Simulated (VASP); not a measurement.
# GdO (F-43m) in VASP: further runs

Aim: see how the results for GdO move with the level of theory and the settings. Levels: PBE, HSE06, PBE0. Tasks: single point.

Program: VASP 6.6.1. These are calculated values, not measurements. Logs are shortened: lines on timing, memory, paths and dates and some standing lists are left out, and cuts for length are marked.

**1. The cell of the first run**

Symmetry: F-43m, No. 216, cubic system. The conventional cell has a = 5.400 Å, b = 5.400 Å, c = 5.400 Å, α = 90.00°, β = 90.00°, γ = 90.00°. Gd (site symmetry -43m) has 4 O at 2.34 Å within 3.1 Å. O (site symmetry -43m) has 4 Gd at 2.34 Å within 3.1 Å.

**2. Single point, PBE**

INCAR

```
SYSTEM = GdO
ALGO     = All            ! electronic algorithm
EDIFF    = 1E-6           ! SCF threshold, eV
ENCUT    = 800            ! plane-wave cutoff, eV
GGA      = PE             ! functional
GGA_COMPAT= .FALSE.      
ISEARCH  = 1            
ISIF     = 2              ! what is computed and relaxed
ISMEAR   = -1             ! smearing method
KPAR     = 4            
LASPH    = .TRUE.         ! aspherical terms in the spheres
LCHARG   = .FALSE.        ! write CHGCAR
LMAXMIX  = 6              ! l up to which the mixer works
LREAL    = .FALSE.        ! projectors in reciprocal space
LWAVE    = .FALSE.        ! write WAVECAR
NBANDS   = 19             ! bands
NELM     = 300            ! most SCF steps
PREC     = Accurate       ! precision mode
SIGMA    = 0.05           ! smearing width, eV
```

KPOINTS

```
k-points
0
G
  9 9 9
  0 0 0
```

POSCAR

```
GdO
1.0
    0.0000000000      2.7000000000      2.7000000000
    2.7000000000      0.0000000000      2.7000000000
    2.7000000000      2.7000000000      0.0000000000
Gd O
1 1
Direct
    0.0000000000      0.0000000000      0.0000000000
    0.7500000000      0.7500000000      0.7500000000
```

Potentials or basis: VASP PAW PBE potentials, release 64 (Gd, O).

Run with:

```bash
$ cat potpaw_PBE.64/Gd/POTCAR potpaw_PBE.64/O/POTCAR > POTCAR
$ mpirun -np 4 vasp_std > vasp.out
```

OUTCAR:

```text
SYSTEM = GdO
   EDIFF = 1E-6
   ENCUT = 800
   GGA = PE
   ISIF = 2
   ISMEAR = -1
   LASPH = .TRUE.
   LREAL = .FALSE.
   NELM = 300
   PREC = Accurate

 ion  position               nearest neighbor table
   1  0.000  0.000  0.000-   2 2.34   2 2.34   2 2.34   2 2.34
   2  0.750  0.750  0.750-   1 2.34   1 2.34   1 2.34   1 2.34

  LATTYP: Found a face centered cubic cell.
 ALAT       =     5.4000000000

  Lattice vectors:

 A1 = (   0.0000000000,   2.7000000000,   2.7000000000)
 A2 = (   2.7000000000,   0.0000000000,   2.7000000000)
 A3 = (   2.7000000000,   2.7000000000,   0.0000000000)

Analysis of symmetry for initial positions (statically):
=====================================================================
 Subroutine PRICEL returns:
 Original cell was already a primitive cell.

 Routine SETGRP: Setting up the symmetry group for a
 face centered cubic supercell.

 Subroutine GETGRP returns: Found 24 space group operations
 (whereof 24 operations were pure point group operations)
 out of a pool of 48 trial point group operations.

The static configuration has the point symmetry T_d .

Analysis of symmetry for dynamics (positions and initial velocities):
=====================================================================
 Subroutine PRICEL returns:
 Original cell was already a primitive cell.

 Routine SETGRP: Setting up the symmetry group for a
 face centered cubic supercell.

 Subroutine GETGRP returns: Found 24 space group operations
 (whereof 24 operations were pure point group operations)
 out of a pool of 48 trial point group operations.

The dynamic configuration has the point symmetry T_d .

 Subroutine INISYM returns: Found 24 space group operations
 (whereof 24 operations are pure point group operations),
 and found     1 'primitive' translations

----------------------------------------------------------------------------------------

                                     Primitive cell

  volume of cell :      39.3660

  direct lattice vectors                    reciprocal lattice vectors
     0.000000000  2.700000000  2.700000000    -0.185185185  0.185185185  0.185185185
     2.700000000  0.000000000  2.700000000     0.185185185 -0.185185185  0.185185185
     2.700000000  2.700000000  0.000000000     0.185185185  0.185185185 -0.185185185

  length of vectors
     3.818376618  3.818376618  3.818376618     0.320750150  0.320750150  0.320750150

  position of ions in fractional coordinates (direct lattice)
     0.000000000  0.000000000  0.000000000
     0.750000000  0.750000000  0.750000000

  ion indices of the primitive-cell ions
   primitive index   ion index
                 1           1
                 2           2

----------------------------------------------------------------------------------------

 KPOINTS: k-points

Automatic generation of k-mesh.
 Grid dimensions read from file:
 generate k-points for:    9    9    9

 Generating k-lattice:

  Cartesian coordinates                     Fractional coordinates (reciprocal lattice)
    -0.020576132  0.020576132  0.020576132     0.111111111  0.000000000  0.000000000
     0.020576132 -0.020576132  0.020576132     0.000000000  0.111111111  0.000000000
     0.020576132  0.020576132 -0.020576132     0.000000000  0.000000000  0.111111111

  Length of vectors
     0.035638906  0.035638906  0.035638906

  Shift w.r.t. Gamma in fractional coordinates (k-lattice)
     0.000000000  0.000000000  0.000000000

 Subroutine IBZKPT returns following result:
 ===========================================

 Found     35 irreducible k-points:

 Following reciprocal coordinates:
            Coordinates               Weight
  0.000000  0.000000  0.000000      1.000000
  0.111111  0.000000  0.000000      8.000000
  0.222222  0.000000  0.000000      8.000000
  0.333333  0.000000  0.000000      8.000000
  0.444444  0.000000  0.000000      8.000000
  0.111111  0.111111  0.000000      6.000000
[... 16 lines left out ...]
 -0.333333  0.333333  0.000000     12.000000
  0.444444  0.444444  0.000000      6.000000
 [... further k-points ...]
   k-points           NKPTS =     35   k-points in BZ     NKDIM =     35   number of bands    NBANDS=     19
   number of dos      NEDOS =    301   number of ions     NIONS =      2
   total plane-waves  NPLWV =  46656
   dimension x,y,z NGX =    36 NGY =   36 NGZ =   36
   dimension x,y,z NGXF=    72 NGYF=   72 NGZF=   72
   ions per type =               1   1
   NGX,Y,Z   is equivalent  to a cutoff of  15.67, 15.67, 15.67 a.u.
   NGXF,Y,Z  is equivalent  to a cutoff of  31.35, 31.35, 31.35 a.u.
 SYSTEM =  GdO
   PREC   = accura    normal or accurate (medium, high low for compatibility)
   ISTART =      0    job   : 0-new  1-cont  2-samecut
   ICHARG =      2    charge: 1-file 2-atom 10-const
   ISPIN  =      1    spin polarized calculation?
   LNONCOLLINEAR =      F non collinear calculations
   LSORBIT =      F    spin-orbit coupling
   LASPH  =      T    aspherical Exc in radial PAW
   ENCUT  =  800.0 eV  58.80 Ry    7.67 a.u.   8.81  8.81  8.81*2*pi/ulx,y,z
   NELM   =    300;   NELMIN=  2; NELMDL= -5     # of ELM steps
   EDIFF  = 0.1E-05   stopping-criterion for ELM
   LREAL  =      F    real-space projection
   EDIFFG = 0.1E-04   stopping-criterion for IOM
   NSW    =      0    number of steps for IOM
   IBRION =     -1    ionic relax: 0-MD 1-quasi-New 2-CG
   NFREE  =      0    steps in history (QN), initial steepest desc. (CG)
   ISIF   =      2    stress and relaxation
   ISYM   =      2    0-nonsym 1-usesym 2-fastsym
   POTIM  = 0.5000    time-step for ionic-motion
   TEBEG  =    0.0;   TEEND  =   0.0 temperature during run
   PSTRESS=    0.0 pullay stress
   NELECT =      24.0000    total number of electrons
   NUPDOWN=      -1.0000    fix difference up-down
   EMIN   =  10.00;   EMAX   =-10.00  energy-range for DOS
   EFERMI =   0.00;   METHOD = LEGACY
   ISMEAR =    -1;   SIGMA  =   0.05  broadening in eV -4-tet -1-fermi 0-gaus
   EFERMI_NEDOS =   21; number of points for ismear=-14 and -15
   IALGO  =     58    algorithm
   IMIX   =      4    mixing-type and parameters
     AMIX     =   0.40;   BMIX     =  1.00
     AMIX_MAG =   1.60;   BMIX_MAG =  1.00
  volume/ion in A,a.u.               =      19.68       132.83
  Fermi-wavevector in a.u.,A,eV,Ry     =   1.388156  2.623234 26.218100  1.926976
  Thomas-Fermi vector in A             =   2.512309
   LORBIT       =      0    0 simple, 1 ext, 2 COOP (PROOUT), +10 PAW based schemes
   GGA     = PE    functional components
   LHFCALC =     F    Hartree Fock is set to
   AEXX    =    0.0000 exact exchange contribution
   IVDW    =     0    specifies the selected vdW correction
   LEPSILON=     F    determine dielectric tensor
   LRPA    =     F    only Hartree local field effects (RPA)
 non-spin polarized calculation
  energy-cutoff  :      800.00
  volume of cell :       39.37
 maximum number of plane-waves:      2085
   NGX = 17   NGY = 17   NGZ = 17

 number of electron      23.9999996 magnetization

 Free energy of the ion-electron system (eV)
  ---------------------------------------------------
  ext. energy  EPLUGINS =         0.00000000
  ---------------------------------------------------
  free energy    TOTEN  =       -15.02424426 eV

  energy without entropy =      -14.75076137  energy(sigma->0) =      -14.88750282

 E-fermi :   3.4900     XC(G=0): -10.0376

 val. band max:        3.4895976452   @ k =  -0.4444   0.1111   0.0000
 cond. band min:       3.4969744620   @ k =  -0.4444   0.1111   0.0000
 fundamental gap:      0.0073768167
 Fermi energy:         3.4900162077

 k-point     1 :       0.0000    0.0000    0.0000
  band No.  band energies     occupation
      1     -38.7667      2.00000
      2     -16.6261      2.00000
      3     -16.6261      2.00000
      4     -16.6261      2.00000
      5     -15.4445      2.00000
      6      -1.5987      2.00000
[... 11 lines left out ...]
     18       7.6518      0.00000
     19       9.4933      0.00000

 k-point     2 :       0.1111    0.0000    0.0000
  band No.  band energies     occupation
      1     -38.7609      2.00000
      2     -16.9288      2.00000
      3     -16.6377      2.00000
      4     -16.6377      2.00000
      5     -15.1631      2.00000
      6      -1.6676      2.00000
[... 11 lines left out ...]
     18       7.4203      0.00000
     19       9.5296      0.00000

 k-point     3 :       0.2222    0.0000    0.0000
  band No.  band energies     occupation
      1     -38.7464      2.00000
      2     -17.4306      2.00000
      3     -16.6669      2.00000
      4     -16.6669      2.00000
      5     -14.7227      2.00000
      6      -1.6880      2.00000
[... 11 lines left out ...]
     18       7.1479      0.00000
     19       8.6917      0.00000

 k-point     4 :       0.3333    0.0000    0.0000
  band No.  band energies     occupation
      1     -38.7297      2.00000
      2     -17.8403      2.00000
      3     -16.6997      2.00000
      4     -16.6997      2.00000
      5     -14.3953      2.00000
      6      -1.5083      2.00000
[... 11 lines left out ...]
     18       7.1629      0.00000
     19       8.0668      0.00000

 k-point     5 :       0.4444    0.0000    0.0000
  band No.  band energies     occupation
      1     -38.7188      2.00000
      2     -18.0635      2.00000
      3     -16.7209      2.00000
      4     -16.7209      2.00000
      5     -14.2326      2.00000
      6      -1.2818      2.00000
[... 11 lines left out ...]
     18       7.3674      0.00000
     19       7.7057      0.00000

 k-point     6 :       0.1111    0.1111    0.0000
  band No.  band energies     occupation
      1     -38.7590      2.00000
      2     -16.9864      2.00000
      3     -16.6562      2.00000
      4     -16.6562      2.00000
      5     -15.0830      2.00000
      6      -1.7695      2.00000
[... 11 lines left out ...]
     18       8.3662      0.00000
     19       9.6208      0.00000

 k-point     7 :       0.2222    0.1111    0.0000
  band No.  band energies     occupation
      1     -38.7474      2.00000
      2     -17.3690      2.00000
      3     -16.6906      2.00000
      4     -16.6873      2.00000
      5     -14.7289      2.00000
      6      -1.8444      2.00000
[... 11 lines left out ...]
     18       7.8652      0.00000
     19       9.3959      0.00000

 k-point     8 :       0.3333    0.1111    0.0000
  band No.  band energies     occupation
      1     -38.7314      2.00000
      2     -17.7631      2.00000
      3     -16.7351      2.00000
      4     -16.7245      2.00000
      5     -14.3908      2.00000
      6      -1.7237      2.00000
[... 256 lines left out ...]
 k-point    20 :       0.3333    0.3333    0.0000
  band No.  band energies     occupation
      1     -38.7175      2.00000
      2     -17.9806      2.00000
      3     -16.8157      2.00000
      4     -16.8157      2.00000
      5     -14.1126      2.00000
      6      -2.1338      2.00000
[... 11 lines left out ...]
     18       9.2455      0.00000
     19       9.8235      0.00000

 k-point    21 :       0.4444    0.3333    0.0000
  band No.  band energies     occupation
      1     -38.7083      2.00000
      2     -18.1200      2.00000
      3     -16.8836      2.00000
      4     -16.8395      2.00000
      5     -13.9621      2.00000
      6      -2.0519      2.00000
[... 11 lines left out ...]
     18       8.8354      0.00000
     19      10.1256      0.00000

 k-point    22 :      -0.4444    0.3333    0.0000
  band No.  band energies     occupation
      1     -38.7034      2.00000
      2     -18.1637      2.00000
      3     -16.9879      2.00000
      4     -16.8311      2.00000
      5     -13.8651      2.00000
      6      -1.8075      2.00000
[... 11 lines left out ...]
     18       8.1621      0.00000
     19      10.1298      0.00000

 k-point    23 :      -0.3333    0.3333    0.0000
  band No.  band energies     occupation
      1     -38.7051      2.00000
      2     -18.1213      2.00000
      3     -17.0410      2.00000
      4     -16.7944      2.00000
      5     -13.8774      2.00000
      6      -1.5345      2.00000
[... 11 lines left out ...]
     18       7.4253      0.00000
     19      10.0118      0.00000

 k-point    24 :       0.4444    0.4444    0.0000
  band No.  band energies     occupation
      1     -38.7030      2.00000
      2     -18.2132      2.00000
      3     -16.8697      2.00000
      4     -16.8697      2.00000
      5     -13.9000      2.00000
      6      -2.1557      2.00000
[... 11 lines left out ...]
     18       9.4213      0.00000
     19       9.9597      0.00000

 [... further k-points ...]
[... 5 lines left out ...]
  --------------------------------------------------------------------------------------
  -------------------------------------------------------------------------------------
  Total       -1.0784388     -1.0784388     -1.0784388      0.0000000      0.0000000      0.0000000
  in kB      -43.8919439    -43.8919439    -43.8919439      0.0000000      0.0000000      0.0000000
  external PRESSURE =     -43.8919439 kB  Pullay stress =       0.0000000 kB

 VOLUME and BASIS-vectors are now :
 -----------------------------------------------------------------------------
  energy-cutoff  :      800.00
  volume of cell :       39.37
      direct lattice vectors                 reciprocal lattice vectors
     0.000000000  2.700000000  2.700000000    -0.185185185  0.185185185  0.185185185
     2.700000000  0.000000000  2.700000000     0.185185185 -0.185185185  0.185185185
     2.700000000  2.700000000  0.000000000     0.185185185  0.185185185 -0.185185185

 POSITION                                       TOTAL-FORCE (eV/Angst)
 -----------------------------------------------------------------------------------
      0.00000      0.00000      0.00000        -0.000000     -0.000000     -0.000000
      4.05000      4.05000      4.05000         0.000000      0.000000      0.000000
 -----------------------------------------------------------------------------------
    total drift:                                0.000000      0.000000      0.000000

  FREE ENERGIE OF THE ION-ELECTRON SYSTEM (eV)
  ---------------------------------------------------
  free  energy   TOTEN  =       -15.0242442594 eV

  energy  without entropy=      -14.7508036822  energy(sigma->0) =      -14.88752397
```

Wall time 1.8 min (4 MPI ranks of Intel Xeon Platinum 8259CL at 2.50GHz (Skylake/Cascade Lake), shared host); peak memory 0.28 GiB.

Results:

```yaml
Free_energy: -15.0242 eV
Pressure: -4.4 GPa
Band_gap_on_the_k_mesh: zero (bands 12 and 13 overlap by 0.04 eV)
```

Caveat: the cell stands under tension; spin-orbit coupling is left out, which moves the levels of the heavy elements; the run has no spin polarisation; semilocal functionals describe open f shells poorly, which spoils levels, moments and volumes.

[end of part 1 of 2]

The gap in the log of VASP goes by the Fermi energy; the results here count the filled bands.